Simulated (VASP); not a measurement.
# SnO (P1) in VASP: single point with PBEsol

Aim: the single point of SnO with PBEsol.

Everything below comes from runs of VASP 6.6.1. Logs are shortened: lines on timing, memory, paths and dates and some standing lists are left out, and cuts for length are marked.

## Step 1: The cell of the first run

The typed cell holds 4 atoms: a = 3.826 Å, b = 3.784 Å, c = 4.794 Å, α = 89.44°, β = 89.64°, γ = 90.01°.

## Step 2: Single point, PBEsol (atoms moved at random and the cell strained at random)

The input, INCAR:

```
SYSTEM = SnO
ALGO = Normal
EDIFF = 1E-6
ENCUT = 520
GGA = PS
ISIF = 2
ISMEAR = 0
KPAR = 4
LASPH = .TRUE.
LCHARG = .FALSE.
LREAL = .FALSE.
LWAVE = .FALSE.
NBANDS = 28
NELM = 100
PREC = Accurate
SIGMA = 0.15
```

The input, KPOINTS:

```
k-points
0
G
  12 12 10
  0 0 0
```

The input, POSCAR:

```
SnO
1.0
    3.8258936214     -0.0005059005      0.0118848560
   -0.0005059005      3.7838979460      0.0186127959
    0.0148450266      0.0232487000      4.7941324482
Sn O
2 2
Direct
   -0.0210293412      0.5186185148      0.2196747329
    0.5194235431     -0.0143247979      0.7883141035
   -0.0624028911      0.0094753915      0.0283650211
    0.5640086891      0.4862308917     -0.0363538575
```

Potentials or basis: VASP PAW PBE potentials, release 64 (Sn_d, O).

On the command line:

```
cat potpaw_PBE.64/Sn_d/POTCAR potpaw_PBE.64/O/POTCAR > POTCAR
mpirun -np 4 vasp_std > vasp.out
```

OUTCAR:

```text
SYSTEM = SnO
   EDIFF = 1E-6
   ENCUT = 520
   GGA = PS
   ISIF = 2
   ISMEAR = 0
   LASPH = .TRUE.
   LREAL = .FALSE.
   NELM = 100
   PREC = Accurate

 ion  position               nearest neighbor table
   1  0.979  0.519  0.220-   4 2.02   3 2.07   3 2.15   4 2.55   2 3.24   2 3.40   2 3.40   2 3.56
                             2 3.70
   2  0.519  0.986  0.788-   3 1.98   4 2.07   4 2.09   3 2.50   1 3.24   1 3.40   1 3.40   1 3.56
                             1 3.70
   3  0.938  0.009  0.028-   2 1.98   1 2.07   1 2.15   2 2.50
   4  0.564  0.486  0.964-   1 2.02   2 2.07   2 2.09   1 2.55

  LATTYP: Found a triclinic cell.
 ALAT       =     6.0785118534
 B/A-ratio  =     0.6225115371
 C/A-ratio  =     0.6294159174
 COS(alpha) =     0.0002506443
 COS(beta)  =     0.0050477571
 COS(gamma) =     0.6148076392

  Lattice vectors:

 A1 = (   0.0153509271,  -3.7606492460,   4.7755196523)
 A2 = (   0.0005059005,  -3.7838979460,  -0.0186127959)
 A3 = (   3.8258936214,  -0.0005059005,   0.0118848560)

Analysis of symmetry for initial positions (statically):
=====================================================================
 Subroutine PRICEL returns:
 Original cell was already a primitive cell.

 Routine SETGRP: Setting up the symmetry group for a
 triclinic supercell.

 Subroutine GETGRP returns: Found  1 space group operations
 (whereof  1 operations were pure point group operations)
 out of a pool of  2 trial point group operations.

The static configuration has the point symmetry C_1 .

Analysis of symmetry for dynamics (positions and initial velocities):
=====================================================================
 Subroutine PRICEL returns:
 Original cell was already a primitive cell.

 Routine SETGRP: Setting up the symmetry group for a
 triclinic supercell.

 Subroutine GETGRP returns: Found  1 space group operations
 (whereof  1 operations were pure point group operations)
 out of a pool of  2 trial point group operations.

The dynamic configuration has the point symmetry C_1 .

 Subroutine INISYM returns: Found  1 space group operations
 (whereof  1 operations are pure point group operations),
 and found     1 'primitive' translations

----------------------------------------------------------------------------------------

                                     Primitive cell

[... 86 lines left out ...]
   ISTART =      0    job   : 0-new  1-cont  2-samecut
   ICHARG =      2    charge: 1-file 2-atom 10-const
   ISPIN  =      1    spin polarized calculation?
   LNONCOLLINEAR =      F non collinear calculations
   LSORBIT =      F    spin-orbit coupling
   LASPH  =      T    aspherical Exc in radial PAW
   ENCUT  =  520.0 eV  38.22 Ry    6.18 a.u.   7.11  7.04  8.91*2*pi/ulx,y,z
   NELM   =    100;   NELMIN=  2; NELMDL= -5     # of ELM steps
   EDIFF  = 0.1E-05   stopping-criterion for ELM
   LREAL  =      F    real-space projection
   EDIFFG = 0.1E-04   stopping-criterion for IOM
   NSW    =      0    number of steps for IOM
   IBRION =     -1    ionic relax: 0-MD 1-quasi-New 2-CG
   NFREE  =      0    steps in history (QN), initial steepest desc. (CG)
   ISIF   =      2    stress and relaxation
   ISYM   =      2    0-nonsym 1-usesym 2-fastsym
   POTIM  = 0.5000    time-step for ionic-motion
   TEBEG  =    0.0;   TEEND  =   0.0 temperature during run
   PSTRESS=    0.0 pullay stress
   NELECT =      40.0000    total number of electrons
   NUPDOWN=      -1.0000    fix difference up-down
   EMIN   =  10.00;   EMAX   =-10.00  energy-range for DOS
   EFERMI =   0.00;   METHOD = LEGACY
   ISMEAR =     0;   SIGMA  =   0.15  broadening in eV -4-tet -1-fermi 0-gaus
   EFERMI_NEDOS =   21; number of points for ismear=-14 and -15
   IALGO  =     38    algorithm
   IMIX   =      4    mixing-type and parameters
     AMIX     =   0.40;   BMIX     =  1.00
     AMIX_MAG =   1.60;   BMIX_MAG =  1.00
  volume/ion in A,a.u.               =      17.35       117.09
  Fermi-wavevector in a.u.,A,eV,Ry     =   1.362403  2.574568 25.254341  1.856142
  Thomas-Fermi vector in A             =   2.488896
   LORBIT       =      0    0 simple, 1 ext, 2 COOP (PROOUT), +10 PAW based schemes
   GGA     = PS    functional components
   LHFCALC =     F    Hartree Fock is set to
   AEXX    =    0.0000 exact exchange contribution
   IVDW    =     0    specifies the selected vdW correction
   LEPSILON=     F    determine dielectric tensor
   LRPA    =     F    only Hartree local field effects (RPA)
 non-spin polarized calculation
 Gauss-broadening in eV      SIGMA  =   0.15
  energy-cutoff  :      520.00
  volume of cell :       69.40
 maximum number of plane-waves:      1891
   NGX = 15   NGY = 15   NGZ = 17

 number of electron      40.0000005 magnetization

 Free energy of the ion-electron system (eV)
  ---------------------------------------------------
  ext. energy  EPLUGINS =         0.00000000
  ---------------------------------------------------
  free energy    TOTEN  =       -22.92478629 eV

  energy without entropy =      -22.92464997  energy(sigma->0) =      -22.92471813

 E-fermi :   7.4915     XC(G=0): -10.4444

 val. band max:        7.3215017134   @ k =  -0.1667   0.0000   0.1000
 cond. band min:       7.6037661151   @ k =   0.5000   0.5000  -0.0000
 fundamental gap:      0.2822644017
 Fermi energy:         7.4915377262

 k-point     1 :       0.0000    0.0000    0.0000
  band No.  band energies     occupation
      1     -15.1660      2.00000
      2     -15.0419      2.00000
      3     -14.3324      2.00000
      4     -14.2995      2.00000
      5     -14.2754      2.00000
      6     -14.2525      2.00000
[... 733 lines left out ...]
     27      15.6594      0.00000
     28      16.4337      0.00000

 [... further k-points ...]
[... 5 lines left out ...]
  --------------------------------------------------------------------------------------
  -------------------------------------------------------------------------------------
  Total        5.1368159      9.8619312      6.1137146     -0.6035994     -1.0388588      3.9855697
  in kB      118.5869215    227.6694528    141.1393002    -13.9345062    -23.9827682     92.0096122
  external PRESSURE =     162.4652248 kB  Pullay stress =       0.0000000 kB

 VOLUME and BASIS-vectors are now :
 -----------------------------------------------------------------------------
  energy-cutoff  :      520.00
  volume of cell :       69.40
      direct lattice vectors                 reciprocal lattice vectors
     3.825893621 -0.000505901  0.011884856     0.261379364  0.000038928 -0.000809550
    -0.000505901  3.783897946  0.018612796     0.000038928  0.264284051 -0.001281741
     0.014845027  0.023248700  4.794132448    -0.000648122 -0.001026156  0.208595296

 POSITION                                       TOTAL-FORCE (eV/Angst)
 -----------------------------------------------------------------------------------
      3.74844      1.96701      1.07444         1.069027     -0.638856      2.949100
      1.99846      3.74776      3.80380        -1.554244      0.342823     -3.668111
      3.58756      0.03604      0.14731         3.034818     -0.208499      0.070821
      2.17190      1.86197      4.63560        -2.549602      0.504531      0.648191
 -----------------------------------------------------------------------------------
    total drift:                               -0.000466     -0.000146      0.001034

  FREE ENERGIE OF THE ION-ELECTRON SYSTEM (eV)
  ---------------------------------------------------
  free  energy   TOTEN  =       -22.9247862863 eV

  energy  without entropy=      -22.9246499712  energy(sigma->0) =      -22.92471813
```

stdout:

```text
POSCAR found type information on POSCAR SnO
 POSCAR found :  2 types and       4 ions
 scaLAPACK will be used
 -----------------------------------------------------------------------------
|                                                                             |
|                                                                             |
|     You enforced a specific xc type in the INCAR file but a different       |
|     I HOPE YOU KNOW WHAT YOU ARE DOING!                                     |
|                                                                             |
 -----------------------------------------------------------------------------

 LDA part: xc-table for (Slater+PW92), standard interpolation
 POSCAR, INCAR and KPOINTS ok, starting setup
 FFT: planning ... GRIDC
 FFT: planning ... GRID_SOFT
 FFT: planning ... GRID
 WAVECAR not read
 entering main loop
```

Wall time 5.2 min (4 MPI ranks of Oxide Virtual Turin-like, shared host); peak memory 1 GiB.

What came out:

- Free energy: -22.9248 eV
- Pressure: 16.2 GPa
- Largest force: 3.999 eV/Å
- Band gap on the k mesh: 0.28 eV (least direct gap 1.27 eV)

Forces in eV/Å, atoms in the order of the input:
```
Sn   1.069 -0.639  2.949
Sn  -1.554  0.343 -3.668
O    3.035 -0.208  0.071
O   -2.550  0.505  0.648
```

Caveat: the cell differs from its parent crystal (atoms moved at random and the cell strained at random); the stress differs along the axes, from 12 to 23 GPa; semilocal functionals underestimate gaps, and a narrow one can read as zero; the PAW data sets were made with another functional, which shifts forces and pressure a little; spin-orbit coupling is left out, which moves the levels of the heavy elements. A k mesh can miss the band edges.
